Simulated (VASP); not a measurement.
# Ag (Fm-3m) in VASP: further runs, part 2 of 2

VASP 6.6.1. Earlier steps stand in the parts before.

## Step 4: Single point, r2SCAN (9.51 Å³/atom)

This run uses another cell than the first one, of 9.51 Å³/atom.

POSCAR

```
Ag
1.0
    0.0000000000      1.6815875960      1.6815875960
    1.6815875960      0.0000000000      1.6815875960
    1.6815875960      1.6815875960      0.0000000000
Ag
1
Direct
    0.0000000000      0.0000000000      0.0000000000
```

INCAR.step1

```
SYSTEM = Ag
PREC = Accurate ; ENCUT = 550
ISMEAR = -1 ; SIGMA = 0.1
LREAL = .FALSE. ; LASPH = .TRUE.
NELM = 120 ; NBANDS = 12
GGA = PE ; ALGO = Normal
EDIFF = 1E-5 ; LWAVE = .TRUE.
LCHARG = .FALSE. ; GGA_COMPAT = .FALSE.
```

INCAR.step2

```
SYSTEM = Ag
PREC = Accurate ; ENCUT = 550
EDIFF = 1E-6 ; ISMEAR = -1
SIGMA = 0.1 ; LREAL = .FALSE.
LASPH = .TRUE. ; NELM = 120
ALGO = Normal ; ISIF = 2
LWAVE = .FALSE. ; LCHARG = .FALSE.
METAGGA = R2SCAN ; LMIXTAU = .TRUE.
NBANDS = 12 ; ISTART = 1
GGA_COMPAT = .FALSE.
```

KPOINTS

```
regular mesh
0
G
  18 18 18
  0 0 0
```

Potentials or basis: VASP PAW PBE potentials, release 64 (Ag).

Command:

```bash
cat potpaw_PBE.64/Ag/POTCAR > POTCAR
cp INCAR.step1 INCAR
mpirun -np 1 vasp_std > vasp.out
cp INCAR.step2 INCAR
mpirun -np 1 vasp_std > vasp.out
```

OUTCAR:

```text
SYSTEM = Ag
   PREC = Accurate
   ENCUT = 550
   EDIFF = 1E-6
   ISMEAR = -1
   LREAL = .FALSE.
   LASPH = .TRUE.
   NELM = 120
   ISIF = 2
   METAGGA = R2SCAN
   ISTART = 1

 ion  position               nearest neighbor table
   1  0.000  0.000  0.000-

  LATTYP: Found a face centered cubic cell.
 ALAT       =     3.3631751920

  Lattice vectors:

 A1 = (   0.0000000000,   1.6815875960,   1.6815875960)
 A2 = (   1.6815875960,   0.0000000000,   1.6815875960)
 A3 = (   1.6815875960,   1.6815875960,   0.0000000000)

Analysis of symmetry for initial positions (statically):
=====================================================================
 Subroutine PRICEL returns:
 Original cell was already a primitive cell.

 Routine SETGRP: Setting up the symmetry group for a
 face centered cubic supercell.

 Subroutine GETGRP returns: Found 48 space group operations
 (whereof 48 operations were pure point group operations)
 out of a pool of 48 trial point group operations.

The static configuration has the point symmetry O_h .

Analysis of symmetry for dynamics (positions and initial velocities):
=====================================================================
 Subroutine PRICEL returns:
 Original cell was already a primitive cell.

 Routine SETGRP: Setting up the symmetry group for a
 face centered cubic supercell.

 Subroutine GETGRP returns: Found 48 space group operations
 (whereof 48 operations were pure point group operations)
 out of a pool of 48 trial point group operations.

The dynamic configuration has the point symmetry O_h .

 Subroutine INISYM returns: Found 48 space group operations
 (whereof 48 operations are pure point group operations),
 and found     1 'primitive' translations

----------------------------------------------------------------------------------------

                                     Primitive cell

  volume of cell :       9.5102

  direct lattice vectors                    reciprocal lattice vectors
     0.000000000  1.681587596  1.681587596    -0.297338064  0.297338064  0.297338064
     1.681587596  0.000000000  1.681587596     0.297338064 -0.297338064  0.297338064
     1.681587596  1.681587596  0.000000000     0.297338064  0.297338064 -0.297338064

  length of vectors
     2.378123985  2.378123985  2.378123985     0.515004634  0.515004634  0.515004634

  position of ions in fractional coordinates (direct lattice)
     0.000000000  0.000000000  0.000000000

  ion indices of the primitive-cell ions
   primitive index   ion index
                 1           1

----------------------------------------------------------------------------------------

 KPOINTS: regular mesh

Automatic generation of k-mesh.
 Grid dimensions read from file:
 generate k-points for:   18   18   18

 Generating k-lattice:

  Cartesian coordinates                     Fractional coordinates (reciprocal lattice)
    -0.016518781  0.016518781  0.016518781     0.055555556  0.000000000  0.000000000
     0.016518781 -0.016518781  0.016518781     0.000000000  0.055555556  0.000000000
     0.016518781  0.016518781 -0.016518781     0.000000000  0.000000000  0.055555556

  Length of vectors
     0.028611369  0.028611369  0.028611369

  Shift w.r.t. Gamma in fractional coordinates (k-lattice)
     0.000000000  0.000000000  0.000000000

 Subroutine IBZKPT returns following result:
 ===========================================

 Found    195 irreducible k-points:

 Following reciprocal coordinates:
            Coordinates               Weight
  0.000000  0.000000  0.000000      1.000000
  0.055556  0.000000  0.000000      8.000000
  0.111111  0.000000  0.000000      8.000000
  0.166667  0.000000  0.000000      8.000000
  0.222222  0.000000  0.000000      8.000000
  0.277778  0.000000  0.000000      8.000000
[... 16 lines left out ...]
 -0.277778  0.055556  0.000000     24.000000
 -0.222222  0.055556  0.000000     24.000000
 [... further k-points ...]
   k-points           NKPTS =    195   k-points in BZ     NKDIM =    195   number of bands    NBANDS=     12
   number of dos      NEDOS =    301   number of ions     NIONS =      1
   total plane-waves  NPLWV =   5832
   dimension x,y,z NGX =    18 NGY =   18 NGZ =   18
   dimension x,y,z NGXF=    36 NGYF=   36 NGZF=   36
   ions per type =               1
   NGX,Y,Z   is equivalent  to a cutoff of  12.58, 12.58, 12.58 a.u.
   NGXF,Y,Z  is equivalent  to a cutoff of  25.17, 25.17, 25.17 a.u.
 SYSTEM =  Ag
   PREC   = accura    normal or accurate (medium, high low for compatibility)
   ISTART =      1    job   : 0-new  1-cont  2-samecut
   ICHARG =      0    charge: 1-file 2-atom 10-const
   ISPIN  =      1    spin polarized calculation?
   LNONCOLLINEAR =      F non collinear calculations
   LSORBIT =      F    spin-orbit coupling
   LASPH  =      T    aspherical Exc in radial PAW
   ENCUT  =  550.0 eV  40.42 Ry    6.36 a.u.   4.55  4.55  4.55*2*pi/ulx,y,z
   NELM   =    120;   NELMIN=  2; NELMDL=  0     # of ELM steps
   EDIFF  = 0.1E-05   stopping-criterion for ELM
   LREAL  =      F    real-space projection
   EDIFFG = 0.1E-04   stopping-criterion for IOM
   NSW    =      0    number of steps for IOM
   IBRION =     -1    ionic relax: 0-MD 1-quasi-New 2-CG
   NFREE  =      0    steps in history (QN), initial steepest desc. (CG)
   ISIF   =      2    stress and relaxation
   ISYM   =      2    0-nonsym 1-usesym 2-fastsym
   POTIM  = 0.5000    time-step for ionic-motion
   TEBEG  =    0.0;   TEEND  =   0.0 temperature during run
   PSTRESS=    0.0 pullay stress
   NELECT =      11.0000    total number of electrons
   NUPDOWN=      -1.0000    fix difference up-down
   EMIN   =  10.00;   EMAX   =-10.00  energy-range for DOS
   EFERMI =   0.00;   METHOD = LEGACY
   ISMEAR =    -1;   SIGMA  =   0.10  broadening in eV -4-tet -1-fermi 0-gaus
   EFERMI_NEDOS =   21; number of points for ismear=-14 and -15
   IALGO  =     38    algorithm
   IMIX   =      4    mixing-type and parameters
     AMIX     =   0.40;   BMIX     =  1.00
     AMIX_MAG =   1.60;   BMIX_MAG =  1.00
  volume/ion in A,a.u.               =       9.51        64.18
  Fermi-wavevector in a.u.,A,eV,Ry     =   1.718474  3.247444 40.180072  2.953152
  Thomas-Fermi vector in A             =   2.795280
   LORBIT       =      0    0 simple, 1 ext, 2 COOP (PROOUT), +10 PAW based schemes
   METAGGA = R2SCAN    functional components
   LHFCALC =     F    Hartree Fock is set to
   AEXX    =    0.0000 exact exchange contribution
   IVDW    =     0    specifies the selected vdW correction
   LEPSILON=     F    determine dielectric tensor
   LRPA    =     F    only Hartree local field effects (RPA)
 non-spin polarized calculation
  energy-cutoff  :      550.00
  volume of cell :        9.51
 maximum number of plane-waves:       291
   NGX =  9   NGY =  9   NGZ =  9

 number of electron      10.9999998 magnetization

 Free energy of the ion-electron system (eV)
  ---------------------------------------------------
  ext. energy  EPLUGINS =         0.00000000
  ---------------------------------------------------
  free energy    TOTEN  =       -17.05620399 eV

  energy without entropy =      -17.05082388  energy(sigma->0) =      -17.05351393

 E-fermi :  20.5769     XC(G=0): -17.5285

 val. band max:       20.4859065238   @ k =  -0.2222   0.2778   0.0556
 cond. band min:      20.5989772296   @ k =  -0.2222   0.2778   0.1111
 fundamental gap:      0.1130707058
 Fermi energy:        20.5769108040

 k-point     1 :       0.0000    0.0000    0.0000
  band No.  band energies     occupation
      1       6.3328      2.00000
      2      11.1991      2.00000
      3      11.1991      2.00000
      4      11.1991      2.00000
      5      14.0813      2.00000
      6      14.0813      2.00000
      7      36.0477      0.00000
      8      43.7297      0.00000
      9      43.7297      0.00000
     10      43.7297      0.00000
     11      49.9076      0.00000
     12      51.4906      0.00000
[... 331 lines left out ...]
 k-point    24 :      -0.2222    0.0556    0.0000
  band No.  band energies     occupation
      1       8.2676      2.00000
      2      11.1754      2.00000
      3      11.8015      2.00000
      4      11.8117      2.00000
      5      13.8140      2.00000
      6      14.8332      2.00000
      7      36.4275      0.00000
      8      38.7752      0.00000
      9      46.4506      0.00000
     10      48.7672      0.00000
     11      49.0045      0.00000
     12      50.5143      0.00000

 [... further k-points ...]

------------------------ aborting loop because EDIFF is reached ----------------------------------------

  FORCE on cell =-STRESS in cart. coord.  units (eV):
  Direction    XX          YY          ZZ          XY          YZ          ZX
  --------------------------------------------------------------------------------------
  -------------------------------------------------------------------------------------
  Total       19.7204361     19.7204361     19.7204361     -0.0000000     -0.0000000      0.0000000
  in kB     3322.2982432   3322.2982432   3322.2982432     -0.0000000     -0.0000000      0.0000000
  external PRESSURE =    3322.2982432 kB  Pullay stress =       0.0000000 kB

 VOLUME and BASIS-vectors are now :
 -----------------------------------------------------------------------------
  energy-cutoff  :      550.00
  volume of cell :        9.51
      direct lattice vectors                 reciprocal lattice vectors
     0.000000000  1.681587596  1.681587596    -0.297338064  0.297338064  0.297338064
     1.681587596  0.000000000  1.681587596     0.297338064 -0.297338064  0.297338064
     1.681587596  1.681587596  0.000000000     0.297338064  0.297338064 -0.297338064

 POSITION                                       TOTAL-FORCE (eV/Angst)
 -----------------------------------------------------------------------------------
      0.00000      0.00000      0.00000        -0.000000      0.000000      0.000000
 -----------------------------------------------------------------------------------
    total drift:                                0.000000     -0.000000     -0.000000

  FREE ENERGIE OF THE ION-ELECTRON SYSTEM (eV)
  ---------------------------------------------------
  free  energy   TOTEN  =       -17.0562039861 eV

  energy  without entropy=      -17.0508238753  energy(sigma->0) =      -17.05351393
```

Run time: 65 s. Hardware: 1 thread of Intel Xeon 8481C, shared host; peak memory 0.14 GiB.

Results:

- Free energy: -17.0562 eV
- Pressure: 332.2 GPa
- Band gap on the k mesh: zero (an odd number of electrons rules out a gap without spin polarisation)

Caveat: the cell stands under pressure; the PAW data sets were made with another functional, which shifts forces and pressure a little.

## Step 5: Single point, r2SCAN (11.07 Å³/atom)

This run uses another cell than the first one, of 11.07 Å³/atom.

POSCAR

```
Ag
1.0
    0.0000000000      1.7687179772      1.7687179772
    1.7687179772      0.0000000000      1.7687179772
    1.7687179772      1.7687179772      0.0000000000
Ag
1
Direct
    0.0000000000      0.0000000000      0.0000000000
```

INCAR.step1

```
SYSTEM = Ag
ALGO     = Normal         ! electronic algorithm
EDIFF    = 1E-5           ! SCF threshold, eV
ENCUT    = 550            ! plane-wave cutoff, eV
GGA      = PE             ! functional
GGA_COMPAT= .False.      
ISMEAR   = -1             ! smearing method
LASPH    = .True.         ! aspherical terms in the spheres
LCHARG   = .False.        ! write CHGCAR
LREAL    = .False.        ! projectors in reciprocal space
LWAVE    = .True.         ! write WAVECAR
NBANDS   = 12             ! bands
NELM     = 120            ! most SCF steps
PREC     = Accurate       ! precision mode
SIGMA    = 0.1            ! smearing width, eV
```

INCAR.step2

```
SYSTEM = Ag
ALGO     = Normal         ! electronic algorithm
EDIFF    = 1E-6           ! SCF threshold, eV
ENCUT    = 550            ! plane-wave cutoff, eV
GGA_COMPAT= .False.      
ISIF     = 2              ! what is computed and relaxed
ISMEAR   = -1             ! smearing method
ISTART   = 1            
LASPH    = .True.         ! aspherical terms in the spheres
LCHARG   = .False.        ! write CHGCAR
LMIXTAU  = .True.       
LREAL    = .False.        ! projectors in reciprocal space
LWAVE    = .False.        ! write WAVECAR
METAGGA  = R2SCAN         ! meta-GGA
NBANDS   = 12             ! bands
NELM     = 120            ! most SCF steps
PREC     = Accurate       ! precision mode
SIGMA    = 0.1            ! smearing width, eV
```

KPOINTS

```
k-points
0
Gamma
  18 18 18
  0 0 0
```

Command:

```bash
cat potpaw_PBE.64/Ag/POTCAR > POTCAR
cp INCAR.step1 INCAR
mpirun -np 1 vasp_std > vasp.out
cp INCAR.step2 INCAR
mpirun -np 1 vasp_std > vasp.out
```

It took 1.8 min on 1 thread of Intel Xeon 8481C, shared host; peak memory 0.15 GiB.

It converged, with:

```yaml
Free_energy: -19.3747 eV
Pressure: 164.7 GPa
Band_gap_on_the_k_mesh: zero (an odd number of electrons rules out a gap without spin polarisation)
```

Levels at points of the mesh, in eV from the Fermi level:
| k point | band 3 | band 4 | band 5 | band 6 | band 7 | band 8 | band 9 | band 10 |
| --- | --- | --- | --- | --- | --- | --- | --- | --- |
| (0.00, 0.00, 0.00) | -7.75 | -7.75 | -5.52 | -5.52 | 16.47 | 23.04 | 23.04 | 23.04 |
| (0.50, 0.00, 0.00) | -7.85 | -3.81 | -3.81 | -2.00 | 6.79 | 15.81 | 22.92 | 22.92 |
| (0.50, 0.50, 0.00) | -3.86 | -3.34 | -3.34 | 1.11 | 11.08 | 13.25 | 13.25 | 24.00 |

Caveat: the cell stands under pressure; the PAW data sets were made with another functional, which shifts forces and pressure a little.

## Step 6: Overview

| cell | gap on the mesh (eV) | pressure (GPa) |
| --- | --- | --- |
| a = 2.694 Å, angles 60.0°, 1 atom | none | 44.4 |
| a = 2.378 Å, angles 60.0°, 1 atom | none | 332.2 |
| a = 2.501 Å, angles 60.0°, 1 atom | none | 164.7 |

Alike in all rows: task single point; level r2SCAN; potentials or basis VASP PAW PBE potentials, release 64 (Ag); no spin polarisation; k mesh 18 × 18 × 18; cutoff (eV) 550; smearing fermi-dirac 0.1 eV.

Caveats: the cell stands under pressure; the PAW data sets were made with another functional, which shifts forces and pressure a little.

Absolute energies hang on the potentials; compare differences alone.

The gap in the log of VASP goes by the Fermi energy; the results here count the filled bands.